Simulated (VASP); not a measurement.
# GaN in VASP: single point with revPBE+D3(BJ)

Aim: the single point of GaN with revPBE+D3(BJ).

Everything below comes from runs of VASP 6.6.1. Logs are shortened: lines on timing, memory, paths and dates and some standing lists are left out, and cuts for length are marked.

## 1. The cell of the first run

The cell holds a slab with vacuum, 2 atoms: a = 3.239 Å, b = 3.239 Å, c = 22.780 Å, α = 90.00°, β = 90.00°, γ = 120.00°.

## 2. Single point, revPBE+D3(BJ)

File INCAR:

```
ALGO = Normal
DIPOL = 0.5 0.5 0.334
EDIFF = 1E-6
ENCUT = 520
GGA = RE
GGA_COMPAT = F
IDIPOL = 3
ISIF = 2
ISMEAR = 0
IVDW = 12
LASPH = T
LCHARG = F
LDIPOL = T
LREAL = F
LWAVE = F
NBANDS = 16
NELM = 120
NELMDL = -8
PREC = Accurate
SIGMA = 0.04
```

File KPOINTS:

```
k-points
0
Gamma
  12 12 1
```

File POSCAR:

```
GaN
1.0
    3.2391849012      0.0000000000      0.0000000000
   -1.6195924506      2.8052164120      0.0000000000
    0.0000000000      0.0000000000     22.7800000000
Ga N
1 1
Direct
    0.3333333333      0.6666666667      0.3335309488
    0.6666666667      0.3333333333      0.3335243544
```

Potentials or basis: VASP PAW PBE potentials, release 64 (Ga_d, N).

Started as:

```
$ cat potpaw_PBE.64/Ga_d/POTCAR potpaw_PBE.64/N/POTCAR > POTCAR
$ mpirun -np 1 vasp_std > vasp.out
```

OUTCAR:

```text
EDIFF = 1E-6
   ENCUT = 520
   GGA = RE
   ISIF = 2
   ISMEAR = 0
   IVDW = 12
   LASPH = T
   LREAL = F
   NELM = 120
   NELMDL = -8
   PREC = Accurate
 IVDW          = 12

 ion  position               nearest neighbor table
   1  0.333  0.667  0.334-   2 1.87   2 1.87   2 1.87
   2  0.667  0.333  0.334-   1 1.87   1 1.87   1 1.87

  LATTYP: Found a hexagonal cell.
 ALAT       =     3.2391849012
 C/A-ratio  =     7.0326334232

  Lattice vectors:

 A1 = (   3.2391849012,   0.0000000000,   0.0000000000)
 A2 = (  -1.6195924506,   2.8052164120,   0.0000000000)
 A3 = (   0.0000000000,   0.0000000000,  22.7800000000)

Analysis of symmetry for initial positions (statically):
=====================================================================
 Subroutine PRICEL returns:
 Original cell was already a primitive cell.

 Routine SETGRP: Setting up the symmetry group for a
 hexagonal supercell.

 Subroutine GETGRP returns: Found  6 space group operations
 (whereof  6 operations were pure point group operations)
 out of a pool of 24 trial point group operations.

The static configuration has the point symmetry C_3v.

Analysis of symmetry for dynamics (positions and initial velocities):
=====================================================================
 Subroutine PRICEL returns:
 Original cell was already a primitive cell.

 Routine SETGRP: Setting up the symmetry group for a
 hexagonal supercell.

 Subroutine GETGRP returns: Found  6 space group operations
 (whereof  6 operations were pure point group operations)
 out of a pool of 24 trial point group operations.

The dynamic configuration has the point symmetry C_3v.

 Subroutine INISYM returns: Found  6 space group operations
 (whereof  6 operations are pure point group operations),
 and found     1 'primitive' translations

----------------------------------------------------------------------------------------

                                     Primitive cell

  volume of cell :     206.9931

  direct lattice vectors                    reciprocal lattice vectors
     3.239184901  0.000000000  0.000000000     0.308719641  0.178239368  0.000000000
    -1.619592451  2.805216412  0.000000000     0.000000000  0.356478736  0.000000000
     0.000000000  0.000000000 22.780000000     0.000000000  0.000000000  0.043898156

  length of vectors
     3.239184901  3.239184901 22.780000000     0.356478736  0.356478736  0.043898156

  position of ions in fractional coordinates (direct lattice)
     0.333333333  0.666666667  0.333530949
     0.666666667  0.333333333  0.333524354

  ion indices of the primitive-cell ions
   primitive index   ion index
                 1           1
                 2           2

----------------------------------------------------------------------------------------

 KPOINTS: k-points

Automatic generation of k-mesh.
 Grid dimensions read from file:
 generate k-points for:   12   12    1

 Generating k-lattice:

  Cartesian coordinates                     Fractional coordinates (reciprocal lattice)
     0.025726637  0.014853281  0.000000000     0.083333333  0.000000000  0.000000000
     0.000000000  0.029706561  0.000000000     0.000000000  0.083333333  0.000000000
     0.000000000  0.000000000  0.043898156     0.000000000  0.000000000  1.000000000

  Length of vectors
     0.029706561  0.029706561  0.043898156

  Shift w.r.t. Gamma in fractional coordinates (k-lattice)
     0.000000000  0.000000000  0.000000000

 Subroutine IBZKPT returns following result:
 ===========================================

 Found     19 irreducible k-points:

 Following reciprocal coordinates:
            Coordinates               Weight
  0.000000  0.000000  0.000000      1.000000
  0.083333 -0.000000  0.000000      6.000000
  0.166667  0.000000  0.000000      6.000000
  0.250000 -0.000000  0.000000      6.000000
  0.333333  0.000000  0.000000      6.000000
  0.416667 -0.000000  0.000000      6.000000
[... 11 lines left out ...]
  0.333333  0.250000  0.000000     12.000000
  0.333333  0.333333  0.000000      2.000000
   k-points           NKPTS =     19   k-points in BZ     NKDIM =     19   number of bands    NBANDS=     16
   number of dos      NEDOS =    301   number of ions     NIONS =      2
   total plane-waves  NPLWV = 103680
   dimension x,y,z NGX =    24 NGY =   24 NGZ =  180
   dimension x,y,z NGXF=    48 NGYF=   48 NGZF=  360
   ions per type =               1   1
   NGX,Y,Z   is equivalent  to a cutoff of  12.32, 12.32, 13.14 a.u.
   NGXF,Y,Z  is equivalent  to a cutoff of  24.64, 24.64, 26.27 a.u.
 SYSTEM =  unknown system
   PREC   = accura    normal or accurate (medium, high low for compatibility)
   ISTART =      0    job   : 0-new  1-cont  2-samecut
   ICHARG =      2    charge: 1-file 2-atom 10-const
   ISPIN  =      1    spin polarized calculation?
   LNONCOLLINEAR =      F non collinear calculations
   LSORBIT =      F    spin-orbit coupling
   LASPH  =      T    aspherical Exc in radial PAW
   ENCUT  =  520.0 eV  38.22 Ry    6.18 a.u.   6.02  6.02 42.36*2*pi/ulx,y,z
   NELM   =    120;   NELMIN=  2; NELMDL= -8     # of ELM steps
   EDIFF  = 0.1E-05   stopping-criterion for ELM
   LREAL  =      F    real-space projection
   EDIFFG = 0.1E-04   stopping-criterion for IOM
   NSW    =      0    number of steps for IOM
   IBRION =     -1    ionic relax: 0-MD 1-quasi-New 2-CG
   NFREE  =      0    steps in history (QN), initial steepest desc. (CG)
   ISIF   =      2    stress and relaxation
   ISYM   =      2    0-nonsym 1-usesym 2-fastsym
   POTIM  = 0.5000    time-step for ionic-motion
   TEBEG  =    0.0;   TEEND  =   0.0 temperature during run
   PSTRESS=    0.0 pullay stress
   NELECT =      18.0000    total number of electrons
   NUPDOWN=      -1.0000    fix difference up-down
   EMIN   =  10.00;   EMAX   =-10.00  energy-range for DOS
   EFERMI =   0.00;   METHOD = LEGACY
   ISMEAR =     0;   SIGMA  =   0.04  broadening in eV -4-tet -1-fermi 0-gaus
   EFERMI_NEDOS =   21; number of points for ismear=-14 and -15
   IALGO  =     38    algorithm
   IMIX   =      4    mixing-type and parameters
     AMIX     =   0.40;   BMIX     =  1.00
     AMIX_MAG =   1.60;   BMIX_MAG =  1.00
  volume/ion in A,a.u.               =     103.50       698.43
  Fermi-wavevector in a.u.,A,eV,Ry     =   0.725293  1.370606  7.157352  0.526051
  Thomas-Fermi vector in A             =   1.815979
   LORBIT       =      0    0 simple, 1 ext, 2 COOP (PROOUT), +10 PAW based schemes
   GGA     = RE    functional components
   LHFCALC =     F    Hartree Fock is set to
   AEXX    =    0.0000 exact exchange contribution
   IVDW    =    12    specifies the selected vdW correction
   LEPSILON=     F    determine dielectric tensor
   LRPA    =     F    only Hartree local field effects (RPA)
 non-spin polarized calculation
 Gauss-broadening in eV      SIGMA  =   0.04
  energy-cutoff  :      520.00
  volume of cell :      206.99
 maximum number of plane-waves:      5646
   NGX = 13   NGY = 13   NGZ = 85

 dipolmoment           0.000000      0.000000      0.000005 electrons x Angstroem

 number of electron      17.9999998 magnetization

 dipolmoment           0.000000      0.000000     -0.000044 electrons x Angstroem

 Free energy of the ion-electron system (eV)
  ---------------------------------------------------
  ext. energy  EPLUGINS =         0.00000000
  ---------------------------------------------------
  free energy    TOTEN  =       -10.88800807 eV

  energy without entropy =      -10.88800807  energy(sigma->0) =      -10.88800807

 E-fermi :  -3.7911     XC(G=0):  -1.9178

 val. band max:       -4.0393350942   @ k =   0.3333   0.3333   0.0000
 cond. band min:      -1.9803581377   @ k =   0.0000   0.0000   0.0000
 fundamental gap:      2.0589769565
 Fermi energy:        -3.7911095748

 k-point     1 :       0.0000    0.0000    0.0000
  band No.  band energies     occupation
      1     -19.2328      2.00000
      2     -17.4309      2.00000
      3     -17.4309      2.00000
      4     -17.2346      2.00000
      5     -17.2346      2.00000
      6     -16.5541      2.00000
[... 8 lines left out ...]
     15       2.6435      0.00000
     16       2.9714      0.00000

 k-point     2 :       0.0833   -0.0000    0.0000
  band No.  band energies     occupation
      1     -19.1838      2.00000
      2     -17.4363      2.00000
      3     -17.4129      2.00000
      4     -17.2422      2.00000
      5     -17.2357      2.00000
      6     -16.5145      2.00000
[... 8 lines left out ...]
     15       2.7911      0.00000
     16       3.0390      0.00000

 k-point     3 :       0.1667    0.0000    0.0000
  band No.  band energies     occupation
      1     -19.0541      2.00000
      2     -17.4449      2.00000
      3     -17.3632      2.00000
      4     -17.2629      2.00000
      5     -17.2388      2.00000
      6     -16.3916      2.00000
[... 8 lines left out ...]
     15       3.2119      0.00000
     16       3.2265      0.00000

 k-point     4 :       0.2500   -0.0000    0.0000
  band No.  band energies     occupation
      1     -18.8917      2.00000
      2     -17.4425      2.00000
      3     -17.2935      2.00000
      4     -17.2904      2.00000
      5     -17.2430      2.00000
      6     -16.1737      2.00000
[... 8 lines left out ...]
     15       3.5658      0.00000
     16       3.7875      0.00000
[... 229 lines left out ...]
 k-point    17 :       0.2500    0.2500    0.0000
  band No.  band energies     occupation
      1     -18.6207      2.00000
      2     -17.4446      2.00000
      3     -17.3269      2.00000
      4     -17.2682      2.00000
      5     -17.1682      2.00000
      6     -15.3806      2.00000
[... 8 lines left out ...]
     15       5.2839      0.00000
     16       5.3927      0.00000

 k-point    18 :       0.3333    0.2500    0.0000
  band No.  band energies     occupation
      1     -18.5789      2.00000
      2     -17.4409      2.00000
      3     -17.3304      2.00000
      4     -17.2758      2.00000
      5     -17.1558      2.00000
      6     -15.1503      2.00000
[... 8 lines left out ...]
     15       6.1178      0.00000
     16       6.2622      0.00000

 k-point    19 :       0.3333    0.3333    0.0000
  band No.  band energies     occupation
      1     -18.5607      2.00000
      2     -17.4451      2.00000
      3     -17.3281      2.00000
      4     -17.2820      2.00000
      5     -17.1548      2.00000
      6     -15.0565      2.00000
[... 8 lines left out ...]
     15       6.8620      0.00000
     16       7.1830      0.00000

------------------------ aborting loop because EDIFF is reached ----------------------------------------

 vacuum level on the upper side and lower side of the slab       (xc-potential included)        -0.014        -0.013

 Edisp (eV)   -0.35263

 E8    (eV) :    -0.2433

  FORCE on cell =-STRESS in cart. coord.  units (eV):
  Direction    XX          YY          ZZ          XY          YZ          ZX
  --------------------------------------------------------------------------------------
  -------------------------------------------------------------------------------------
  Total      -0.83206    -0.83206    -0.01768     0.00000    -0.00000     0.00000
  in kB      -6.44038    -6.44038    -0.13689     0.00000    -0.00000     0.00000
  external pressure =       -4.34 kB  Pullay stress =        0.00 kB

 VOLUME and BASIS-vectors are now :
 -----------------------------------------------------------------------------
  energy-cutoff  :      520.00
  volume of cell :      206.99
      direct lattice vectors                 reciprocal lattice vectors
     3.239184901  0.000000000  0.000000000     0.308719641  0.178239368  0.000000000
    -1.619592451  2.805216412  0.000000000     0.000000000  0.356478736  0.000000000
     0.000000000  0.000000000 22.780000000     0.000000000  0.000000000  0.043898156

 POSITION                                       TOTAL-FORCE (eV/Angst)
 -----------------------------------------------------------------------------------
     -0.00000      1.87014      7.59784         0.000000     -0.000000     -0.000653
      1.61959      0.93507      7.59768        -0.000000      0.000000      0.000653
 -----------------------------------------------------------------------------------
    total drift:                                0.000006     -0.000003     -0.000401

  FREE ENERGIE OF THE ION-ELECTRON SYSTEM (eV)
  ---------------------------------------------------
  free  energy   TOTEN  =       -11.2406428302 eV

  energy  without entropy=      -11.2406428302  energy(sigma->0) =      -11.24064283

 vacuum level on the upper side and lower side of the slab         1.118         1.119
```

Wall time 96 s (1 thread of Intel Xeon (Emerald Rapids), shared host); peak memory 0.32 GiB.

Results:

| Item | Value |
| --- | --- |
| Free energy | -11.2406 eV |
| Band gap on the k mesh | 2.06 eV (least direct gap 2.41 eV) |
| Dispersion energy per atom | -0.176 eV |

Levels at points of the mesh, in eV from the valence-band top:
| k point | band 5 | band 6 | band 7 | band 8 | band 9 | band 10 | band 11 | band 12 | band 13 | band 14 |
| --- | --- | --- | --- | --- | --- | --- | --- | --- | --- | --- |
| (0.00, 0.00, 0.00) | -13.20 | -12.51 | -2.47 | -0.36 | -0.36 | 2.06 | 4.66 | 4.94 | 5.40 | 5.74 |
| (0.50, 0.00, 0.00) | -13.11 | -11.35 | -6.00 | -2.06 | -0.33 | 4.77 | 5.11 | 8.21 | 9.11 | 9.30 |

Caveat: the PAW data sets were made with another functional, which shifts forces and pressure a little.
